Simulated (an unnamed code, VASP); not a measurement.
## Two plane-wave programs on IrO2

INCAR

```
SYSTEM = IrO2
PREC     = Accurate       ! precision mode
ENCUT    = 600            ! plane-wave cutoff, eV
EDIFF    = 1E-6           ! SCF threshold, eV
ISMEAR   = -4             ! smearing method
SIGMA    = 0.15           ! smearing width, eV
LREAL    = .False.        ! projectors in reciprocal space
LASPH    = .True.         ! aspherical terms in the spheres
NELM     = 120            ! most SCF steps
ALGO     = Normal         ! electronic algorithm
ISIF     = 2              ! what is computed and relaxed
LWAVE    = .False.        ! write WAVECAR
LCHARG   = .True.         ! write CHGCAR
GGA      = PS             ! functional
LELF     = .True.         ! ELF
LVHAR    = .True.       
NBANDS   = 30             ! bands
GGA_COMPAT= .False.
```

Contents of KPOINTS:

```
regular mesh
0
Gamma
  10 10 12
  0 0 0
```

Contents of POSCAR:

```
IrO2
1.0
    4.3609403623      0.0000000000      0.0000000000
    0.0000000000      4.3609403623      0.0000000000
    0.0000000000      0.0000000000      3.3156229575
Ir O
2 4
Direct
    0.0000000000      0.0000000000      0.0000000000
    0.5000000000      0.5000000000      0.5000000000
    0.3161823621      0.3161823621      0.0000000000
    0.1838176379      0.8161823621      0.5000000000
    0.6838176379      0.6838176379      0.0000000000
    0.8161823621      0.1838176379      0.5000000000
```

Input for the unnamed code:

```yaml
crystal:
  lattice:
    - [4.3609403623, 0.0, 0.0]
    - [0.0, 4.3609403623, 0.0]
    - [0.0, 0.0, 3.3156229575]
  atoms:
    - { symbol: Ir, position: [0.0, 0.0, 0.0] }
    - { symbol: Ir, position: [0.5, 0.5, 0.5] }
    - { symbol: O, position: [0.3161823621, 0.3161823621, 0.0] }
    - { symbol: O, position: [0.1838176379, 0.8161823621, 0.5] }
    - { symbol: O, position: [0.6838176379, 0.6838176379, 0.0] }
    - { symbol: O, position: [0.8161823621, 0.1838176379, 0.5] }
kpoints:
  mp_grid: { grid: [10, 10, 12] }
hamiltonian:
  xc: pbesol
  pseudopotentials: { kind: paw, paw: { folder: soft_1 } }
scf:
  occupations: { method: tetrahedron_uncorrected }
output:
  forces: true
  eigenvalues: true
  stress: true
```

Alike in both runs: task single point; functional PBEsol; k mesh 10 × 10 × 12; no spin polarisation.

|  | VASP | unnamed code |
| --- | --- | --- |
| version | VASP 6.6.1 | unnamed code |
| potentials or method | VASP PAW PBE potentials, release 64 (Ir, O) | scalar-relativistic, plane waves, PAW |
| plane-wave cutoff (eV) | 600 | 420 |
| occupations | tetrahedron | tetrahedron-uncorrected |
| valence electrons in the cell | 42 | 58 |

```tsv
	VASP	unnamed code	unnamed code less VASP
gap on the k mesh at the Fermi level (eV)	none	none	-
pressure (GPa)	-1.6	-4.1	-2.50
traceless stress, the component that is largest in VASP (GPa)	-17.84	-18.52	-0.681
rms of the force components (eV/Å)	0.240	0.254	+0.0145
```

VASP's potentials were made for PBE, not for PBEsol, and the unnamed code warns of the same on its side. Atom by atom the forces differ by 0.014 eV/Å (rms over components). A gap of «none» marks a metal or a gap that the smearing closes. VASP's potentials hold 42 valence electrons a cell and the unnamed code's 58, so a difference there can come from the potentials and not from the codes. The unnamed code's warnings: band table not solved further.

Neither program's run includes spin-orbit coupling.

Run times:

- unnamed code: 3.1 s of wall time on 4 threads of an AMD EPYC 7R43 (Zen 3), started by `dft run input.yaml --threads 4 --pin off --max-ram 8192MiB --backend cpu --events-out ev --progress --plain --runs-dir out`.

Each run was timed once on a shared host, so it is rough. A run may also have computed things that aren't shown. The unnamed code was a development build.
